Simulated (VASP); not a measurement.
Input of a VASP 6.6.1 run:

Contents of INCAR:

```
SYSTEM = GaAs
PREC = Accurate
ENCUT = 450
EDIFF = 1E-7
ISMEAR = 0
SIGMA = 0.01
LREAL = .False.
LASPH = .True.
NELM = 120
ALGO = Normal
ISIF = 2
LWAVE = .False.
LCHARG = .False.
GGA = CA
IBRION = 2
NSW = 60
EDIFFG = -0.002
GGA_COMPAT = .False.
NELMIN = 4
```

KPOINTS

```
Automatic mesh
0
Gamma
  9 9 9
  0 0 0
```

The input POSCAR:

```
GaAs
1.0
    0.0414445294      2.8007108113      2.8007108113
    2.8007108113      0.0414445294      2.8007108113
    2.8007108113      2.8007108113      0.0414445294
Ga As
1 1
Direct
    0.0010693168      0.0010693168      0.0010693168
    0.2489306832      0.2489306832      0.2489306832
```

Potentials or basis: VASP PAW LDA potentials, release 64 (Ga_d, As).

Command:

```sh
$ cat potpaw_LDA.64/Ga_d/POTCAR potpaw_LDA.64/As/POTCAR > POTCAR
$ mpirun -np 1 vasp_std > vasp.out
```

Problem. Estimate the band gap on the k mesh.

Solution. 0.63 eV.

Problem. Estimate the energy gained by relaxing.

Solution. 0.0 meV/atom.

Final structure:
```yaml
crystal:
  lattice:
    - [0.04144, 2.80071, 2.80071]
    - [2.80071, 0.04144, 2.80071]
    - [2.80071, 2.80071, 0.04144]
  atoms:
    - { symbol: Ga, position: [0.00109, 0.00109, 0.00109] }
    - { symbol: As, position: [0.24891, 0.24891, 0.24891] }
```

Caveat: the cell differs from its parent crystal (strained cell); semilocal functionals underestimate gaps, and a narrow one can read as zero. A k mesh can miss the band edges.

The LDA relaxation behind this (2 atoms in its input) needed 71 s of wall time on one MPI rank of virtual AMD Turin. The host was shared with other jobs, which can slow a run.
